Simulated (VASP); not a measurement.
# HgTe (P3_121) in VASP: settings compared

HgTe is run at these levels: PBEsol, PBE; tasks: single point.

All numbers are computed with VASP 6.6.1; they aren't measurements. Logs are shortened: lines on timing, memory, paths and dates and some standing lists are left out, and cuts for length are marked.

## Step 1: The cell of the first run

It takes space group P3_121 (No. 152, trigonal). Conventional cell: a = 4.655 Å, b = 4.655 Å, c = 10.423 Å, α = 90.00°, β = 90.00°, γ = 120.00°. Within 3.7 Å of Hg (site symmetry 2) lie 6 Te at 2.72 to 3.69 Å. Te (site symmetry 2) has 6 Hg at 2.72 to 3.69 Å within 3.7 Å.

## Step 2: Single point, PBEsol

INCAR

```
  ALGO = Normal
  EDIFF = 1E-7
  ENCUT = 520
  GGA = PS
  ISIF = 2
  ISMEAR = 0
  LASPH = True
  LCHARG = True
  LELF = True
  LREAL = False
  LVHAR = True
  LWAVE = False
  NBANDS = 36
  NELM = 100
  PREC = Accurate
  SIGMA = 0.02
```

KPOINTS

```
k-points
0
Gamma
  6 6 4
```

POSCAR

```
HgTe
1.0
    4.6554375016      0.0000000000      0.0000000000
   -2.3277187508      4.0317271421      0.0000000000
    0.0000000000      0.0000000000     10.4231886400
Hg Te
3 3
Direct
    0.3161415300      0.3161415300      0.0000000000
    0.0000000000      0.6838584700      0.6666666700
    0.6838584700      0.0000000000      0.3333333300
    0.4855709500      0.4855709500      0.5000000000
    0.0000000000      0.5144290500      0.1666666700
    0.5144290500      0.0000000000      0.8333333300
```

Potentials or basis: VASP PAW PBE potentials, release 64 (Hg, Te).

On the command line:

```console
$ cat potpaw_PBE.64/Hg/POTCAR potpaw_PBE.64/Te/POTCAR > POTCAR
$ mpirun -np 1 vasp_std > vasp.out
```

OUTCAR:

```text
EDIFF = 1E-7
   ENCUT = 520
   GGA = PS
   ISIF = 2
   ISMEAR = 0
   LASPH = True
   LREAL = False
   NELM = 100
   PREC = Accurate

 ion  position               nearest neighbor table
   1  0.316  0.316  0.000-   6 2.72   5 2.72   6 3.33   5 3.33   5 3.69   6 3.69
   2  0.000  0.684  0.667-   6 2.72   4 2.72   6 3.33   4 3.33   6 3.69   4 3.69
   3  0.684  0.000  0.333-   5 2.72   4 2.72   5 3.33   4 3.33   5 3.69   4 3.69
   4  0.486  0.486  0.500-   3 2.72   2 2.72   3 3.33   2 3.33   2 3.69   3 3.69
   5  0.000  0.514  0.167-   3 2.72   1 2.72   3 3.33   1 3.33   3 3.69   1 3.69
   6  0.514  0.000  0.833-   2 2.72   1 2.72   2 3.33   1 3.33   2 3.69   1 3.69

  LATTYP: Found a hexagonal cell.
 ALAT       =     4.6554375016
 C/A-ratio  =     2.2389278422

  Lattice vectors:

 A1 = (   4.6554375016,   0.0000000000,   0.0000000000)
 A2 = (  -2.3277187508,   4.0317271421,   0.0000000000)
 A3 = (   0.0000000000,   0.0000000000,  10.4231886400)

Analysis of symmetry for initial positions (statically):
=====================================================================
 Subroutine PRICEL returns:
 Original cell was already a primitive cell.

 Routine SETGRP: Setting up the symmetry group for a
 hexagonal supercell.

 Subroutine GETGRP returns: Found  6 space group operations
 (whereof  2 operations were pure point group operations)
 out of a pool of 24 trial point group operations.

The static configuration has the point symmetry C_2 .
 The point group associated with its full space group is D_3 .

Analysis of symmetry for dynamics (positions and initial velocities):
=====================================================================
 Subroutine PRICEL returns:
 Original cell was already a primitive cell.

 Routine SETGRP: Setting up the symmetry group for a
 hexagonal supercell.

 Subroutine GETGRP returns: Found  6 space group operations
 (whereof  2 operations were pure point group operations)
 out of a pool of 24 trial point group operations.

The dynamic configuration has the point symmetry C_2 .
 The point group associated with its full space group is D_3 .

 Subroutine INISYM returns: Found  6 space group operations
 (whereof  2 operations are pure point group operations),
 and found     1 'primitive' translations

----------------------------------------------------------------------------------------

                                     Primitive cell

  volume of cell :     195.6376

  direct lattice vectors                    reciprocal lattice vectors
     4.655437502  0.000000000  0.000000000     0.214802583  0.124016329  0.000000000
    -2.327718751  4.031727142  0.000000000     0.000000000  0.248032658  0.000000000
     0.000000000  0.000000000 10.423188640     0.000000000  0.000000000  0.095939931

  length of vectors
     4.655437502  4.655437502 10.423188640     0.248032658  0.248032658  0.095939931

  position of ions in fractional coordinates (direct lattice)
     0.316141530  0.316141530  0.000000000
     0.000000000  0.683858470  0.666666670
     0.683858470  0.000000000  0.333333330
     0.485570950  0.485570950  0.500000000
     0.000000000  0.514429050  0.166666670
     0.514429050  0.000000000  0.833333330

  ion indices of the primitive-cell ions
   primitive index   ion index
                 1           1
                 2           2
                 3           3
                 4           4
                 5           5
                 6           6

----------------------------------------------------------------------------------------

 KPOINTS: k-points

Automatic generation of k-mesh.
 Grid dimensions read from file:
 generate k-points for:    6    6    4

 Generating k-lattice:

  Cartesian coordinates                     Fractional coordinates (reciprocal lattice)
     0.035800430  0.020669388  0.000000000     0.166666667 -0.000000000  0.000000000
     0.000000000  0.041338776  0.000000000     0.000000000  0.166666667  0.000000000
     0.000000000  0.000000000  0.023984983     0.000000000  0.000000000  0.250000000

  Length of vectors
     0.041338776  0.041338776  0.023984983

  Shift w.r.t. Gamma in fractional coordinates (k-lattice)
     0.000000000  0.000000000  0.000000000

 Subroutine IBZKPT returns following result:
 ===========================================

 Found     24 irreducible k-points:

 Following reciprocal coordinates:
            Coordinates               Weight
  0.000000  0.000000  0.000000      1.000000
  0.166667 -0.000000  0.000000      6.000000
  0.333333 -0.000000  0.000000      6.000000
  0.500000 -0.000000  0.000000      3.000000
  0.166667  0.166667  0.000000      6.000000
  0.333333  0.166667  0.000000     12.000000
[... 16 lines left out ...]
  0.333333  0.166667  0.500000     12.000000
  0.333333  0.333333  0.500000      2.000000
   k-points           NKPTS =     24   k-points in BZ     NKDIM =     24   number of bands    NBANDS=     36
   number of dos      NEDOS =    301   number of ions     NIONS =      6
   total plane-waves  NPLWV = 103680
   dimension x,y,z NGX =    36 NGY =   36 NGZ =   80
   dimension x,y,z NGXF=    72 NGYF=   72 NGZF=  160
   ions per type =               3   3
   NGX,Y,Z   is equivalent  to a cutoff of  12.86, 12.86, 12.76 a.u.
   NGXF,Y,Z  is equivalent  to a cutoff of  25.71, 25.71, 25.52 a.u.
 SYSTEM =  unknown system
   PREC   = accura    normal or accurate (medium, high low for compatibility)
   ISTART =      0    job   : 0-new  1-cont  2-samecut
   ICHARG =      2    charge: 1-file 2-atom 10-const
   ISPIN  =      1    spin polarized calculation?
   LNONCOLLINEAR =      F non collinear calculations
   LSORBIT =      F    spin-orbit coupling
   LASPH  =      T    aspherical Exc in radial PAW
   ENCUT  =  520.0 eV  38.22 Ry    6.18 a.u.   8.66  8.66 19.38*2*pi/ulx,y,z
   NELM   =    100;   NELMIN=  2; NELMDL= -5     # of ELM steps
   EDIFF  = 0.1E-06   stopping-criterion for ELM
   LREAL  =      F    real-space projection
   EDIFFG = 0.1E-05   stopping-criterion for IOM
   NSW    =      0    number of steps for IOM
   IBRION =     -1    ionic relax: 0-MD 1-quasi-New 2-CG
   NFREE  =      0    steps in history (QN), initial steepest desc. (CG)
   ISIF   =      2    stress and relaxation
   ISYM   =      2    0-nonsym 1-usesym 2-fastsym
   POTIM  = 0.5000    time-step for ionic-motion
   TEBEG  =    0.0;   TEEND  =   0.0 temperature during run
   PSTRESS=    0.0 pullay stress
   NELECT =      54.0000    total number of electrons
   NUPDOWN=      -1.0000    fix difference up-down
   EMIN   =  10.00;   EMAX   =-10.00  energy-range for DOS
   EFERMI =   0.00;   METHOD = LEGACY
   ISMEAR =     0;   SIGMA  =   0.02  broadening in eV -4-tet -1-fermi 0-gaus
   EFERMI_NEDOS =   21; number of points for ismear=-14 and -15
   IALGO  =     38    algorithm
   IMIX   =      4    mixing-type and parameters
     AMIX     =   0.40;   BMIX     =  1.00
     AMIX_MAG =   1.60;   BMIX_MAG =  1.00
  volume/ion in A,a.u.               =      32.61       220.04
  Fermi-wavevector in a.u.,A,eV,Ry     =   1.065914  2.014285 15.458556  1.136172
  Thomas-Fermi vector in A             =   2.201481
   LORBIT       =      0    0 simple, 1 ext, 2 COOP (PROOUT), +10 PAW based schemes
   GGA     = PS    functional components
   LHFCALC =     F    Hartree Fock is set to
   AEXX    =    0.0000 exact exchange contribution
   IVDW    =     0    specifies the selected vdW correction
   LEPSILON=     F    determine dielectric tensor
   LRPA    =     F    only Hartree local field effects (RPA)
 non-spin polarized calculation
 Gauss-broadening in eV      SIGMA  =   0.02
  energy-cutoff  :      520.00
  volume of cell :      195.64
 maximum number of plane-waves:      5293
 NGX is ok and might be reduce to    36
   NGX = 17   NGY = 17   NGZ = 39

 number of electron      53.9999996 magnetization

 Free energy of the ion-electron system (eV)
  ---------------------------------------------------
  ext. energy  EPLUGINS =         0.00000000
  ---------------------------------------------------
  free energy    TOTEN  =       -12.77139547 eV

  energy without entropy =      -12.77139547  energy(sigma->0) =      -12.77139547

 E-fermi :   3.2444     XC(G=0):  -9.2878

 val. band max:        3.1011094291   @ k =   0.0000   0.0000   0.5000
 cond. band min:       3.6927497783   @ k =   0.0000   0.0000   0.0000
 fundamental gap:      0.5916403492
 Fermi energy:         3.2444230348

 k-point     1 :       0.0000    0.0000    0.0000
  band No.  band energies     occupation
      1      -8.8068      2.00000
      2      -7.9577      2.00000
      3      -7.9577      2.00000
      4      -4.1741      2.00000
      5      -4.1741      2.00000
      6      -3.9013      2.00000
[... 28 lines left out ...]
     35       7.5750      0.00000
     36       8.3159      0.00000

 k-point     2 :       0.1667   -0.0000    0.0000
  band No.  band energies     occupation
      1      -8.6792      2.00000
      2      -7.9390      2.00000
      3      -7.9037      2.00000
      4      -4.2020      2.00000
      5      -4.1868      2.00000
      6      -3.8756      2.00000
[... 28 lines left out ...]
     35       7.7944      0.00000
     36       8.2913      0.00000

 k-point     3 :       0.3333   -0.0000    0.0000
  band No.  band energies     occupation
      1      -8.3770      2.00000
      2      -7.9255      2.00000
      3      -7.7911      2.00000
      4      -4.1946      2.00000
      5      -4.1585      2.00000
      6      -3.8745      2.00000
[... 28 lines left out ...]
     35       8.5981      0.00000
     36       9.0119      0.00000

 k-point     4 :       0.5000   -0.0000    0.0000
  band No.  band energies     occupation
      1      -8.1686      2.00000
      2      -7.9580      2.00000
      3      -7.7350      2.00000
      4      -4.1645      2.00000
      5      -4.1173      2.00000
      6      -3.8864      2.00000
[... 28 lines left out ...]
     35       8.8027      0.00000
     36       9.2251      0.00000

 k-point     5 :       0.1667    0.1667    0.0000
  band No.  band energies     occupation
      1      -8.4624      2.00000
      2      -7.9065      2.00000
      3      -7.8371      2.00000
      4      -4.2058      2.00000
      5      -4.1755      2.00000
      6      -3.8135      2.00000
[... 655 lines left out ...]
 k-point    22 :       0.1667    0.1667    0.5000
  band No.  band energies     occupation
      1      -8.3084      2.00000
      2      -8.2635      2.00000
      3      -7.6178      2.00000
      4      -4.4596      2.00000
      5      -3.8860      2.00000
      6      -3.7860      2.00000
[... 28 lines left out ...]
     35       8.6150      0.00000
     36       8.7899      0.00000

 k-point    23 :       0.3333    0.1667    0.5000
  band No.  band energies     occupation
      1      -8.1287      2.00000
      2      -8.0327      2.00000
      3      -7.7015      2.00000
      4      -4.4285      2.00000
      5      -3.8402      2.00000
      6      -3.7921      2.00000
[... 28 lines left out ...]
     35       8.5509      0.00000
     36       9.2188      0.00000

 k-point    24 :       0.3333    0.3333    0.5000
  band No.  band energies     occupation
      1      -8.0030      2.00000
      2      -8.0030      2.00000
      3      -7.7434      2.00000
      4      -4.4195      2.00000
      5      -3.7798      2.00000
      6      -3.7798      2.00000
[... 28 lines left out ...]
     35       8.9602      0.00000
     36       8.9602      0.00000

------------------------ aborting loop because EDIFF is reached ----------------------------------------

  FORCE on cell =-STRESS in cart. coord.  units (eV):
  Direction    XX          YY          ZZ          XY          YZ          ZX
  --------------------------------------------------------------------------------------
  -------------------------------------------------------------------------------------
  Total       -1.7546448     -1.7546448     -2.1377158     -0.0000000     -0.0000000      0.0000000
  in kB      -14.3696956    -14.3696956    -17.5068623     -0.0000000     -0.0000000      0.0000000
  external PRESSURE =     -15.4154179 kB  Pullay stress =       0.0000000 kB

 VOLUME and BASIS-vectors are now :
 -----------------------------------------------------------------------------
  energy-cutoff  :      520.00
  volume of cell :      195.64
      direct lattice vectors                 reciprocal lattice vectors
     4.655437502  0.000000000  0.000000000     0.214802583  0.124016329  0.000000000
    -2.327718751  4.031727142  0.000000000     0.000000000  0.248032658  0.000000000
     0.000000000  0.000000000 10.423188640     0.000000000  0.000000000  0.095939931

 POSITION                                       TOTAL-FORCE (eV/Angst)
 -----------------------------------------------------------------------------------
      0.73589      1.27460      0.00000         0.019693      0.034109     -0.000000
     -1.59183      2.75713      6.94879         0.019693     -0.034109     -0.000000
      3.18366      0.00000      3.47440        -0.039385      0.000000      0.000000
      1.13027      1.95769      5.21159        -0.014202     -0.024599     -0.000000
     -1.19745      2.07404      1.73720        -0.014202      0.024599     -0.000000
      2.39489      0.00000      8.68599         0.028404      0.000000      0.000000
 -----------------------------------------------------------------------------------
    total drift:                                0.000015     -0.000015      0.000000

  FREE ENERGIE OF THE ION-ELECTRON SYSTEM (eV)
  ---------------------------------------------------
  free  energy   TOTEN  =       -12.7713954691 eV

  energy  without entropy=      -12.7713954691  energy(sigma->0) =      -12.77139547
```

Wall time 2.7 min (1 thread of AMD EPYC 7R13 (Zen 3), shared host); peak memory 0.36 GiB.

Results:

```yaml
Free_energy: -12.7714 eV
Pressure: -1.5 GPa
Largest_force: 0.039 eV/Å
Band_gap_on_the_k_mesh: 0.59 eV (least direct gap 0.77 eV)
```

Forces on the atoms (eV/Å):
```
Hg   0.020  0.034  0.000
Hg   0.020 -0.034  0.000
Hg  -0.039  0.000  0.000
Te  -0.014 -0.025  0.000
Te  -0.014  0.025  0.000
Te   0.028  0.000  0.000
```

Stress tensor (GPa, compression positive):
```
-1.44  0.00  0.00
 0.00 -1.44  0.00
 0.00  0.00 -1.75
```

Caveat: the PAW data sets were made with another functional, which shifts forces and pressure a little; spin-orbit coupling is left out, which moves the levels of the heavy elements. A k mesh can miss the band edges.

## Step 3: Single point, PBE

This run uses another cell than the first one, of 33.57 Å³/atom.

INCAR

```
PREC = Accurate
ENCUT = 520
EDIFF = 1E-6
ISMEAR = 0
SIGMA = 0.02
LREAL = F
LASPH = T
NELM = 60
ALGO = Normal
ISIF = 2
LWAVE = F
LCHARG = F
GGA = PE
NBANDS = 36
```

KPOINTS

```
regular mesh
0
Gamma
  6 6 4
```

POSCAR

```
HgTe
1.0
    4.7257519445      0.0000000000      0.0000000000
   -2.3628759723      4.0926212359      0.0000000000
    0.0000000000      0.0000000000     10.4156075989
Hg Te
3 3
Direct
    0.3186779400      0.3186779400      0.0000000000
    0.0000000000      0.6813220600      0.6666666667
    0.6813220600      0.0000000000      0.3333333333
    0.4866017086      0.4866017086      0.5000000000
    0.0000000000      0.5133982914      0.1666666667
    0.5133982914      0.0000000000      0.8333333333
```

Potentials or basis: VASP PAW PBE potentials, release 64 (Hg, Te).

On the command line:

```console
$ cat potpaw_PBE.64/Hg/POTCAR potpaw_PBE.64/Te/POTCAR > POTCAR
$ mpirun -np 1 vasp_std > vasp.out
```

It took 2.4 min on 1 thread of AMD EPYC 7R13 (Zen 3), shared host; peak memory 0.35 GiB.

The run converged. Its results:

```yaml
Free_energy: -10.5971 eV
Pressure: 0.1 GPa
Largest_force: 0.028 eV/Å
Band_gap_on_the_k_mesh: 0.58 eV (least direct gap 0.72 eV)
```

Forces on the atoms (eV/Å):
```
Hg   0.001  0.002  0.000
Hg   0.001 -0.002  0.000
Hg  -0.003  0.000  0.000
Te  -0.014 -0.024  0.000
Te  -0.014  0.024  0.000
Te   0.028  0.000  0.000
```

Levels at points of the mesh, in eV from the valence-band top:
```
           k point  band 24  band 25  band 26  band 27  band 28  band 29  band 30  band 31
(0.00, 0.00, 0.00)    -1.20    -0.19    -0.19    -0.14     0.58     2.11     2.11     3.07
(0.50, 0.00, 0.00)    -1.93    -1.25    -1.01    -0.83     0.86     1.58     1.80     2.63
(0.00, 0.00, 0.50)    -1.25    -0.29    -0.29     0.00     1.40     1.40     2.17     2.51
(0.50, 0.00, 0.50)    -1.94    -1.84    -1.01    -0.71     1.02     1.61     2.46     2.59
```

Caveat: spin-orbit coupling is left out, which moves the levels of the heavy elements.
